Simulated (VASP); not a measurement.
# HoMoN2 (P6mm) in VASP: single point with PBE

Aim: the single point of HoMoN2 with PBE.

Program: VASP 6.6.1. These are calculated values, not measurements. Logs are shortened: lines on timing, memory, paths and dates and some standing lists are left out, and cuts for length are marked.

## (1) The cell of the first run

Symmetry: P6mm, No. 183, hexagonal system. Conventional cell: a = 3.462 Å, b = 3.462 Å, c = 5.663 Å, α = 90.00°, β = 90.00°, γ = 120.00°. Within 3.5 Å of Ho (site symmetry 6mm) lie 2 Mo at 2.59 to 3.07 Å and 6 N at 2.60 Å and 6 Ho at 3.46 Å. Within 2.9 Å of Mo (site symmetry 6mm) lie 6 N at 2.20 Å and 1 Ho at 2.59 Å. N (site symmetry 3m) has 3 N at 2.00 Å and 3 Mo at 2.20 Å and 3 Ho at 2.60 Å within 2.7 Å.

The cell was generated, and may not be a known phase.

## (2) Single point, PBE, collinear spin

Input file INCAR:

```
PREC = Accurate
ENCUT = 600
EDIFF = 1E-6
ISMEAR = 0
SIGMA = 0.15
LREAL = False
LASPH = True
NELM = 200
ALGO = Normal
ISIF = 2
LWAVE = False
LCHARG = False
ISPIN = 2
MAGMOM = 0 1 0 0
LORBIT = 11
LMAXMIX = 6
GGA = PE
NBANDS = 28
GGA_COMPAT = False
```

Input file KPOINTS:

```
Automatic mesh
0
Gamma
  5 5 2
```

Input file POSCAR:

```
HoMoN2
1.0
    3.4615995484     -0.0000000028      0.0000000000
   -1.7307997718      2.9978331480      0.0000000000
    0.0000000000      0.0000000000      5.6628135003
Ho Mo N
1 1 2
Direct
    0.0000000000      0.0000000000      0.3109313935
    0.0000000000      0.0000000000     -0.2320067983
    0.3333333333      0.6666666667      0.6052084874
    0.6666666667      0.3333333333      0.6052084874
```

Potentials or basis: VASP PAW PBE potentials, release 64 (Ho_3, Mo_sv, N), 4f in core.

Run with:

```console
> cat potpaw_PBE.64/Ho_3/POTCAR potpaw_PBE.64/Mo_sv/POTCAR potpaw_PBE.64/N/POTCAR > POTCAR
> mpirun -np 1 vasp_std > vasp.out
```

OUTCAR:

```text
PREC = Accurate
   ENCUT = 600
   EDIFF = 1E-6
   ISMEAR = 0
   LREAL = False
   LASPH = True
   NELM = 200
   ISIF = 2
   ISPIN = 2
   LORBIT = 11
   GGA = PE

 ion  position               nearest neighbor table
   1  0.000  0.000  0.311-   2 2.59   3 2.60   4 2.60   3 2.60   4 2.60   4 2.60   3 2.60   2 3.07

   2  0.000  0.000  0.768-   3 2.20   4 2.20   3 2.20   4 2.20   4 2.20   3 2.20   1 2.59   1 3.07

   3  0.333  0.667  0.605-   2 2.20   2 2.20   2 2.20   1 2.60   1 2.60   1 2.60
   4  0.667  0.333  0.605-   2 2.20   2 2.20   2 2.20   1 2.60   1 2.60   1 2.60

  LATTYP: Found a hexagonal cell.
 ALAT       =     3.4615995484
 C/A-ratio  =     1.6358950309

  Lattice vectors:

 A1 = (   3.4615995484,  -0.0000000028,   0.0000000000)
 A2 = (  -1.7307997718,   2.9978331480,   0.0000000000)
 A3 = (   0.0000000000,   0.0000000000,   5.6628135003)

Analysis of symmetry for initial positions (statically):
=====================================================================
 Subroutine PRICEL returns:
 Original cell was already a primitive cell.

 Routine SETGRP: Setting up the symmetry group for a
 hexagonal supercell.

 Subroutine GETGRP returns: Found 12 space group operations
 (whereof 12 operations were pure point group operations)
 out of a pool of 24 trial point group operations.

The static configuration has the point symmetry C_6v.

Analysis of symmetry for dynamics (positions and initial velocities):
=====================================================================
 Subroutine PRICEL returns:
 Original cell was already a primitive cell.

 Routine SETGRP: Setting up the symmetry group for a
 hexagonal supercell.

 Subroutine GETGRP returns: Found 12 space group operations
 (whereof 12 operations were pure point group operations)
 out of a pool of 24 trial point group operations.

The dynamic configuration has the point symmetry C_6v.

Analysis of structural, dynamic, and magnetic symmetry:
=====================================================================
 Subroutine PRICEL returns:
 Original cell was already a primitive cell.

 Routine SETGRP: Setting up the symmetry group for a
 hexagonal supercell.

 Subroutine GETGRP returns: Found 12 space group operations
 (whereof 12 operations were pure point group operations)
 out of a pool of 24 trial point group operations.

The overall configuration has the point symmetry C_6v.

 Subroutine INISYM returns: Found 12 space group operations
 (whereof 12 operations are pure point group operations),
 and found     1 'primitive' translations

----------------------------------------------------------------------------------------

                                     Primitive cell

  volume of cell :      58.7647

  direct lattice vectors                    reciprocal lattice vectors
     3.461599548 -0.000000003  0.000000000     0.288883791  0.166787134  0.000000000
    -1.730799772  2.997833148  0.000000000     0.000000000  0.333574269  0.000000000
     0.000000000  0.000000000  5.662813500     0.000000000  0.000000000  0.176590665

  length of vectors
     3.461599548  3.461599548  5.662813500     0.333574269  0.333574269  0.176590665

  position of ions in fractional coordinates (direct lattice)
     0.000000000  0.000000000  0.310931393
     0.000000000  0.000000000  0.767993202
     0.333333333  0.666666667  0.605208487
     0.666666667  0.333333333  0.605208487

  ion indices of the primitive-cell ions
   primitive index   ion index
                 1           1
                 2           2
                 3           3
                 4           4

----------------------------------------------------------------------------------------

 KPOINTS: Automatic mesh

Automatic generation of k-mesh.
 Grid dimensions read from file:
 generate k-points for:    5    5    2

 Generating k-lattice:

  Cartesian coordinates                     Fractional coordinates (reciprocal lattice)
     0.057776758  0.033357427  0.000000000     0.200000000  0.000000000  0.000000000
     0.000000000  0.066714854  0.000000000     0.000000000  0.200000000  0.000000000
     0.000000000  0.000000000  0.088295332     0.000000000  0.000000000  0.500000000

  Length of vectors
     0.066714854  0.066714854  0.088295332

  Shift w.r.t. Gamma in fractional coordinates (k-lattice)
     0.000000000  0.000000000  0.000000000

 Subroutine IBZKPT returns following result:
 ===========================================

 Found     10 irreducible k-points:

 Following reciprocal coordinates:
            Coordinates               Weight
  0.000000  0.000000  0.000000      1.000000
  0.200000  0.000000  0.000000      6.000000
  0.400000  0.000000  0.000000      6.000000
  0.200000  0.200000  0.000000      6.000000
  0.400000  0.200000  0.000000      6.000000
  0.000000  0.000000  0.500000      1.000000
  0.200000  0.000000  0.500000      6.000000
  0.400000  0.000000  0.500000      6.000000
  0.200000  0.200000  0.500000      6.000000
  0.400000  0.200000  0.500000      6.000000
   k-points           NKPTS =     10   k-points in BZ     NKDIM =     10   number of bands    NBANDS=     28
   number of dos      NEDOS =    301   number of ions     NIONS =      4
   total plane-waves  NPLWV =  37632
   dimension x,y,z NGX =    28 NGY =   28 NGZ =   48
   dimension x,y,z NGXF=    56 NGYF=   56 NGZF=   96
   ions per type =               1   1   2
   NGX,Y,Z   is equivalent  to a cutoff of  13.45, 13.45, 14.09 a.u.
   NGXF,Y,Z  is equivalent  to a cutoff of  26.89, 26.89, 28.18 a.u.
 SYSTEM =  unknown system
   PREC   = accura    normal or accurate (medium, high low for compatibility)
   ISTART =      0    job   : 0-new  1-cont  2-samecut
   ICHARG =      2    charge: 1-file 2-atom 10-const
   ISPIN  =      2    spin polarized calculation?
   LNONCOLLINEAR =      F non collinear calculations
   LSORBIT =      F    spin-orbit coupling
   LASPH  =      T    aspherical Exc in radial PAW
   ENCUT  =  600.0 eV  44.10 Ry    6.64 a.u.   6.91  6.91 11.31*2*pi/ulx,y,z
   NELM   =    200;   NELMIN=  2; NELMDL= -5     # of ELM steps
   EDIFF  = 0.1E-05   stopping-criterion for ELM
   LREAL  =      F    real-space projection
   EDIFFG = 0.1E-04   stopping-criterion for IOM
   NSW    =      0    number of steps for IOM
   IBRION =     -1    ionic relax: 0-MD 1-quasi-New 2-CG
   NFREE  =      0    steps in history (QN), initial steepest desc. (CG)
   ISIF   =      2    stress and relaxation
   ISYM   =      2    0-nonsym 1-usesym 2-fastsym
   POTIM  = 0.5000    time-step for ionic-motion
   TEBEG  =    0.0;   TEEND  =   0.0 temperature during run
   PSTRESS=    0.0 pullay stress
   NELECT =      33.0000    total number of electrons
   NUPDOWN=      -1.0000    fix difference up-down
   EMIN   =  10.00;   EMAX   =-10.00  energy-range for DOS
   EFERMI =   0.00;   METHOD = LEGACY
   ISMEAR =     0;   SIGMA  =   0.15  broadening in eV -4-tet -1-fermi 0-gaus
   EFERMI_NEDOS =   21; number of points for ismear=-14 and -15
   IALGO  =     38    algorithm
   IMIX   =      4    mixing-type and parameters
     AMIX     =   0.40;   BMIX     =  1.00
     AMIX_MAG =   1.60;   BMIX_MAG =  1.00
  volume/ion in A,a.u.               =      14.69        99.14
  Fermi-wavevector in a.u.,A,eV,Ry     =   1.350643  2.552346 24.820251  1.824237
  Thomas-Fermi vector in A             =   2.478131
   LORBIT       =     11    0 simple, 1 ext, 2 COOP (PROOUT), +10 PAW based schemes
   GGA     = PE    functional components
   LHFCALC =     F    Hartree Fock is set to
   AEXX    =    0.0000 exact exchange contribution
   IVDW    =     0    specifies the selected vdW correction
   LEPSILON=     F    determine dielectric tensor
   LRPA    =     F    only Hartree local field effects (RPA)
 spin polarized calculation
 Gauss-broadening in eV      SIGMA  =   0.15
  energy-cutoff  :      600.00
  volume of cell :       58.76
 maximum number of plane-waves:      1976
 NGX is ok and might be reduce to    28

 number of electron      33.0000001 magnetization      -0.0069482

 number of electron      33.0000001 magnetization       0.0000208

 Free energy of the ion-electron system (eV)
  ---------------------------------------------------
  ext. energy  EPLUGINS =         0.00000000
  ---------------------------------------------------
  free energy    TOTEN  =       -29.69454911 eV

  energy without entropy =      -29.66666910  energy(sigma->0) =      -29.68060910

 E-fermi :   6.4690     XC(G=0): -11.4219

 val. band max:        6.4330023648   @ k =   0.2000   0.0000   0.5000
 cond. band min:       6.5066180224   @ k =   0.4000   0.0000   0.0000
 fundamental gap:      0.0736156575
 Fermi energy:         6.4690496742

 spin component 1

 k-point     1 :       0.0000    0.0000    0.0000
  band No.  band energies     occupation
      1     -54.7800      1.00000
      2     -28.9037      1.00000
      3     -28.9037      1.00000
      4     -28.8458      1.00000
      5     -17.4190      1.00000
      6     -17.0754      1.00000
[... 20 lines left out ...]
     27      15.7565      0.00000
     28      17.3140      0.00000

 k-point     2 :       0.2000    0.0000    0.0000
  band No.  band energies     occupation
      1     -54.7752      1.00000
      2     -28.9773      1.00000
      3     -28.9193      1.00000
      4     -28.8301      1.00000
      5     -17.3911      1.00000
      6     -17.2861      1.00000
[... 20 lines left out ...]
     27      16.3174      0.00000
     28      17.6888      0.00000

 k-point     3 :       0.4000    0.0000    0.0000
  band No.  band energies     occupation
      1     -54.7675      1.00000
      2     -29.0878      1.00000
      3     -28.9443      1.00000
      4     -28.8113      1.00000
      5     -17.6821      1.00000
      6     -17.2609      1.00000
[... 181 lines left out ...]
      2     -29.0483      1.00000
      3     -28.9583      1.00000
      4     -28.7958      1.00000
      5     -17.5652      1.00000
      6     -17.3479      1.00000
[... 20 lines left out ...]
     27      14.1318      0.00000
     28      16.5612      0.00000

 k-point    10 :       0.4000    0.2000    0.5000
  band No.  band energies     occupation
      1     -54.7661      1.00000
      2     -29.0809      1.00000
      3     -28.9931      1.00000
      4     -28.7869      1.00000
      5     -17.6617      1.00000
      6     -17.3742      1.00000
[... 20 lines left out ...]
     27      15.6713      0.00000
     28      16.0505      0.00000
 Fermi energy:         6.4690496742

 spin component 2

 k-point     1 :       0.0000    0.0000    0.0000
  band No.  band energies     occupation
      1     -54.7801      1.00000
      2     -28.9038      1.00000
      3     -28.9038      1.00000
      4     -28.8458      1.00000
      5     -17.4190      1.00000
      6     -17.0754      1.00000
[... 20 lines left out ...]
     27      15.7565      0.00000
     28      17.3138      0.00000

 k-point     2 :       0.2000    0.0000    0.0000
  band No.  band energies     occupation
      1     -54.7754      1.00000
      2     -28.9774      1.00000
      3     -28.9194      1.00000
      4     -28.8302      1.00000
      5     -17.3911      1.00000
      6     -17.2860      1.00000
[... 20 lines left out ...]
     27      16.3174      0.00000
     28      17.6919      0.00000

 k-point     3 :       0.4000    0.0000    0.0000
  band No.  band energies     occupation
      1     -54.7676      1.00000
      2     -29.0879      1.00000
      3     -28.9444      1.00000
      4     -28.8114      1.00000
      5     -17.6821      1.00000
      6     -17.2609      1.00000
[... 182 lines left out ...]
      3     -28.9584      1.00000
      4     -28.7959      1.00000
      5     -17.5652      1.00000
      6     -17.3478      1.00000
[... 20 lines left out ...]
     27      14.1319      0.00000
     28      16.5609      0.00000

 k-point    10 :       0.4000    0.2000    0.5000
  band No.  band energies     occupation
      1     -54.7662      1.00000
      2     -29.0810      1.00000
      3     -28.9932      1.00000
      4     -28.7869      1.00000
      5     -17.6617      1.00000
      6     -17.3742      1.00000
[... 20 lines left out ...]
     27      15.6714      0.00000
     28      16.0506      0.00000

------------------------ aborting loop because EDIFF is reached ----------------------------------------

  FORCE on cell =-STRESS in cart. coord.  units (eV):
  Direction    XX          YY          ZZ          XY          YZ          ZX
  --------------------------------------------------------------------------------------
  -------------------------------------------------------------------------------------
  Total        0.0598014      0.0598014      0.2753979     -0.0000000      0.0000000     -0.0000000
  in kB        1.6304433      1.6304433      7.5085256     -0.0000000      0.0000000     -0.0000000
  external PRESSURE =       3.5898041 kB  Pullay stress =       0.0000000 kB

 VOLUME and BASIS-vectors are now :
 -----------------------------------------------------------------------------
  energy-cutoff  :      600.00
  volume of cell :       58.76
      direct lattice vectors                 reciprocal lattice vectors
     3.461599548 -0.000000003  0.000000000     0.288883791  0.166787134  0.000000000
    -1.730799772  2.997833148  0.000000000     0.000000000  0.333574269  0.000000000
     0.000000000  0.000000000  5.662813500     0.000000000  0.000000000  0.176590665

 POSITION                                       TOTAL-FORCE (eV/Angst)
 -----------------------------------------------------------------------------------
      0.00000      0.00000      1.76075         0.000000      0.000000     -0.126006
      0.00000      0.00000      4.34900         0.000000     -0.000000      0.146218
      0.00000      1.99856      3.42718        -0.000000      0.000000     -0.010106
      1.73080      0.99928      3.42718         0.000000      0.000000     -0.010106
 -----------------------------------------------------------------------------------
    total drift:                               -0.000000     -0.000000      0.000212

  FREE ENERGIE OF THE ION-ELECTRON SYSTEM (eV)
  ---------------------------------------------------
  free  energy   TOTEN  =       -29.6945491084 eV

  energy  without entropy=      -29.6666690985  energy(sigma->0) =      -29.68060910

 total charge

# of ion       s       p       d       tot
------------------------------------------
    1        0.356   6.704   1.370   8.430
    2        2.269   6.142   4.008  12.419
    3        1.317   2.258   0.000   3.575
    4        1.317   2.258   0.000   3.575
--------------------------------------------------
tot          5.258  17.363   5.377  27.999

 magnetization (x)

# of ion       s       p       d       tot
------------------------------------------
    1       -0.000  -0.000   0.000   0.000
    2        0.000   0.000   0.000   0.000
    3        0.000  -0.000   0.000  -0.000
    4        0.000  -0.000   0.000  -0.000
--------------------------------------------------
tot          0.000  -0.000   0.000   0.000
```

Wall time 22 s (1 thread of Intel Xeon 6975P-C (Granite Rapids), shared host); peak memory 0.23 GiB.

What came out:

```
Free energy                                           : -29.6945 eV
Pressure                                              : 0.4 GPa
Largest force                                         : 0.146 eV/Å
Net moment                                            : 0.00 μB per cell
Valence electrons inside the program's atomic spheres : Ho 8.43; Mo 12.42; N 3.58
```

Forces in eV/Å, atoms in the order of the input:
```
Ho   0.000  0.000 -0.126
Mo   0.000  0.000  0.146
N    0.000  0.000 -0.010
N    0.000  0.000 -0.010
```

Levels at points of the mesh, in eV from the Fermi level:
Spin up:
```csv
k point,band 15,band 16,band 17,band 18,band 19,band 20
"(0.00, 0.00, 0.00)",-2.87,-1.78,-0.47,1.47,1.47,3.46
"(0.00, 0.00, 0.50)",-1.97,-0.49,-0.18,1.19,1.19,2.20
```
Spin down:
```tsv
k point	band 13	band 14	band 15	band 16	band 17	band 18	band 19	band 20	band 21	band 22
(0.00, 0.00, 0.00)	-2.97	-2.97	-2.87	-1.78	-0.47	1.47	1.47	3.46	3.46	3.79
(0.00, 0.00, 0.50)	-2.80	-2.80	-1.97	-0.49	-0.18	1.19	1.19	2.20	3.08	3.08
```

Caveat: the k points lie up to 0.55 Å⁻¹ apart; the magnetic or orbital state may not be the lowest; the moments typed at the start vanished in this run; spin-orbit coupling is left out, which moves the levels of the heavy elements; the 4f electrons are frozen in the core, so they carry no moment and show no levels. With open d or f shells a metallic result of PBE can be an artefact of self-interaction; +U or a hybrid may open a gap.
